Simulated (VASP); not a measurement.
MnNbN2:

```
Mn Nb N
1.0
     2.93479    0.00000    0.00000
     0.00000    2.93479    0.00000
     0.00000    0.00000    5.99903
Mn Nb N
1 1 2
Direct
  0.00000 0.00000 0.00000
  0.00000 0.00000 0.50000
  0.50000 0.50000 0.26458
  0.50000 0.50000 0.73542
```

The cell was generated, and may not be a known phase.

| Quantity | Value |
| --- | --- |
| Program | VASP 6.6.1 |
| Task | relaxation of cell and atoms |
| Functional | PBE |
| Potentials or basis | VASP PAW PBE potentials, release 64 (Mn_pv, Nb_sv, N) |
| Cutoff | 600 eV |
| k mesh | 6 × 6 × 4 |
| Occupations | gaussian, width 0.1 eV |
| Spin | collinear spin, ferromagnetic start |
| Starting moments | [4.0, 0.0, 0.0, 0.0] μB |

At the start: pressure -33.5 GPa; volume 12.92 Å³/atom.

Task: Where does the relaxation end?

Result: Over 9 steps the energy falls by 415.9 meV/atom and the volume is 9.85 Å³/atom (-23.7 %); space group P4/mmm (No. 123, to 0.1 Å) before and after; moment 3.22 μB per cell.

Step by step:
| step | energy change (eV) | largest force (eV/Å) | pressure (GPa) | volume (Å³) |
| --- | --- | --- | --- | --- |
| 1 | 0.0000 | 1.4275 | -33.49 | 51.67 |
| 2 | -0.8671 | 2.6363 | 49.62 | 33.98 |
| 3 | -1.6479 | 0.0793 | -0.96 | 39.87 |
| 4 | -1.6487 | 0.1404 | 0.31 | 39.65 |
| 5 | -1.6563 | 0.1966 | 0.18 | 39.57 |
| 6 | -1.6613 | 0.1751 | 0.18 | 39.61 |
| 7 | -1.6630 | 0.0565 | -0.62 | 39.66 |
| 8 | -1.6631 | 0.0186 | -0.88 | 39.67 |
| 9 | -1.6637 | 0.0065 | 0.20 | 39.42 |

Final structure:
```
Mn Nb N
1.0
     2.71281    0.00000    0.00000
     0.00000    2.71281    0.00000
     0.00000    0.00000    5.35605
Mn Nb N
1 1 2
Direct
  0.00000 0.00000 0.00000
  0.00000 0.00000 0.50000
  0.50000 0.50000 0.26782
  0.50000 0.50000 0.73218
```

Caveat: the volume moved by over 15 % at a fixed basis, so the end points are rough; a cell with one magnetic atom can't hold antiferromagnetic order, which such compounds often take.

Run time: the PBE cell relaxation behind this (4 atoms in its input) needed 14 min of wall time on one MPI rank of Intel Xeon 8259CL. Launch command: `mpirun -np 1 vasp_std > vasp.out`. The host was shared, so the time is rough.
